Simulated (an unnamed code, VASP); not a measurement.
## I: VASP beside the unnamed code

```
I
1.0
    -1.59091    1.59091    4.45071
     1.59091   -1.59091    4.45071
     1.59091    1.59091   -4.45071
I
1
Direct
  0.00000 0.00000 0.00000
```

Alike in both runs: task single point; functional PBE; k mesh 18 × 18 × 18; occupations gaussian, width 0.1 eV; no spin polarisation.

|  | VASP | unnamed code |
| --- | --- | --- |
| version | VASP 6.6.1 | unnamed code |
| potentials or method | VASP PAW PBE potentials, release 64 (I) | scalar-relativistic, plane waves, PAW |
| plane-wave cutoff (eV) | 520 | 420 |
| valence electrons in the cell | 7 | 17 |

```tsv
	VASP	unnamed code	unnamed code less VASP
gap on the k mesh at the Fermi level (eV)	none	none	-
pressure (GPa)	1.2	1.3	+0.03
traceless stress, the component that is largest in VASP (GPa)	-1.19	-1.22	-0.036
```

A gap of «none» marks a metal or a gap that the smearing closes. The functional is the same, so the differences come from potentials, cutoffs and numerics. VASP's potentials hold 7 valence electrons a cell and the unnamed code's 17, so a difference there can come from the potentials and not from the codes.

Spin-orbit coupling is off throughout.

Time and hardware:

- unnamed code: 25 s of wall time on 1 thread of an Arm Neoverse N1, started by `dft run input.yaml --threads 1 --pin off --max-ram 1331MiB --backend cpu --events-out ev --progress --plain --runs-dir out`.

Each time is that of a single run on a shared host, so it is rough. A time includes anything else that the run computed. The unnamed code was a development build.
